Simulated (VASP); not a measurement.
Runs of VASP 6.6.1 on W. The structure is that of space group Im-3m (No. 229), or close to it. The cells are those of the table. 

| cell | further INCAR settings | gap on the mesh (eV) | pressure (GPa) |
| --- | --- | --- | --- |
| a = 2.746 Å, angles 108.7, 108.7, 111.1°, 1 atom | ALGO = Fast; EDIFF = 1e-07; NBANDS = 13 | none | -4.0 |
| a = 2.760 Å, angles 107.9, 107.9, 112.7°, 1 atom | ALGO = Fast; EDIFF = 1e-06; NBANDS = 13 | none | (a) |
| a = 2.759 Å, angles 110.3, 110.3, 107.9°, 1 atom | ALGO = Fast; EDIFF = 1e-06; NBANDS = 13 | none | -8.4 |
| a = 2.759 Å, angles 109.1, 109.1, 110.3°, 1 atom | ALGO = Fast; EDIFF = 1e-07; NBANDS = 13 | none | -8.6 |
| a = 2.787 Å, angles 108.7, 108.7, 111.1°, 1 atom | ALGO = Fast; EDIFF = 1e-06; NBANDS = 13 | none | (b) |
| a = 2.773 Å, angles 108.3, 108.3, 111.9°, 1 atom | ALGO = Fast; EDIFF = 1e-07; NBANDS = 13 | none | -12.3 |

Alike in all rows: task single point; level PBEsol; potentials or basis VASP PAW PBE potentials, release 64 (W_sv); no spin polarisation; k mesh 26 × 26 × 26; cutoff (eV) 520; smearing gaussian 0.15 eV.

Problem. Fill in the values left out.

Solution. (a) -7.7; (b) -16.4.

Caveats: the PAW data sets were made with another functional, which shifts forces and pressure a little; spin-orbit coupling is left out, which moves the levels of the heavy elements; the stress differs along the axes, from -7 to 2 GPa (at least some runs); the stress differs along the axes, from -14 to 5 GPa (at least some runs); the stress differs along the axes, from -14 to -5 GPa (at least some runs); the cell stands under tension (at least some runs); the stress differs along the axes, from -19 to -11 GPa (at least some runs).

A k mesh can miss the band edges, and the runs leave out spin-orbit coupling on W.

A gap of «none» marks levels without a gap at the run's occupations.

Run times: 6 timed runs behind this (PBEsol single point) took 2 to 2.5 min of wall time each (median 2.1 min), on one MPI rank of Intel Xeon Platinum 8559C (Emerald Rapids). Launch command: `mpirun -np 1 vasp_std > vasp.out`. The hosts were shared with other jobs, which can slow a run.
